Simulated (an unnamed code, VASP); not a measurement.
This is a calculation of AlRu for the unnamed code.

input.yaml

```yaml
crystal:
  lattice:
    - [2.9916, 0.0, 0.0]
    - [0.0, 2.9916, 0.0]
    - [0.0, 0.0, 2.9916]
  atoms:
    - { symbol: Ru, position: [0.5, 0.5, 0.5] }
    - { symbol: Al, position: [0.0, 0.0, 0.0] }
hamiltonian:
  xc: pbe
  pseudopotentials: { kind: paw }
kpoints:
  mp_grid: { grid: [9, 9, 9] }
scf:
  occupations: { method: gaussian, width: 0.025 }
output:
  forces: true
  stress: true
  eigenvalues: true
```

Potentials or basis: unnamed-code PAW.

The run is started by

```console
$ dft run input.yaml --threads 2 --pin off --max-ram 5632MiB --backend cpu --events-out ev --progress --plain --runs-dir out
```

Question: Set up the same calculation for VASP 6.6.1. Potentials there: VASP PAW PBE potentials, release 64 (Ru_pv, Al).

Answer: As run (the cutoff follows the program's own potentials):

The input INCAR:

```
SYSTEM = AlRu
PREC     = Accurate       ! precision mode
ENCUT    = 500            ! plane-wave cutoff, eV
EDIFF    = 1E-6           ! SCF threshold, eV
ISMEAR   = 0              ! smearing method
SIGMA    = 0.025          ! smearing width, eV
LREAL    = .FALSE.        ! projectors in reciprocal space
LASPH    = .TRUE.         ! aspherical terms in the spheres
NELM     = 120            ! most SCF steps
ALGO     = Normal         ! electronic algorithm
ISIF     = 2              ! what is computed and relaxed
LWAVE    = .FALSE.        ! write WAVECAR
LCHARG   = .FALSE.        ! write CHGCAR
GGA      = PE             ! functional
NBANDS   = 16             ! bands
GGA_COMPAT= .FALSE.
```

KPOINTS

```
regular mesh
0
G
  9 9 9
  0 0 0
```

Contents of POSCAR:

```
AlRu
1.0
    2.9916000000      0.0000000000      0.0000000000
    0.0000000000      2.9916000000      0.0000000000
    0.0000000000      0.0000000000      2.9916000000
Ru Al
1 1
Direct
    0.5000000000      0.5000000000      0.5000000000
    0.0000000000      0.0000000000      0.0000000000
```

Potentials or basis: VASP PAW PBE potentials, release 64 (Ru_pv, Al).

Command:

```bash
$ cat potpaw_PBE.64/Ru_pv/POTCAR potpaw_PBE.64/Al/POTCAR > POTCAR
$ mpirun -np 1 vasp_std > vasp.out
```

Both were run:

|  | VASP | unnamed code | unnamed code less VASP |
| --- | --- | --- | --- |
| gap on the k mesh at the Fermi level (eV) | none | none | - |
| pressure (GPa) | 2.5 | 2.5 | -0.01 |

A gap of «none» marks a metal or a gap that the smearing closes. The functional is the same, so the differences come from potentials, cutoffs and numerics. VASP's potentials hold 17 valence electrons a cell and the unnamed code's 19, so a difference there can come from the potentials and not from the codes.

How long it took:

|  | unnamed code | VASP |
| --- | --- | --- |
| wall time | 1.5 s | not given |
| run on | 2 threads | 1 core |
| processor | Intel Xeon at 2.5 GHz (Skylake/Cascade Lake) | Intel Xeon 8259CL |
| launch command | `dft run input.yaml --threads 2 --pin off --max-ram 5632MiB --backend cpu --events-out ev --progress --plain --runs-dir out` | `mpirun -np 1 vasp_std > vasp.out` |

Each run was timed once on a host shared with other jobs, which can slow it. A time includes anything else that the run computed. The unnamed code was a development build. These times show the scale of the cost.
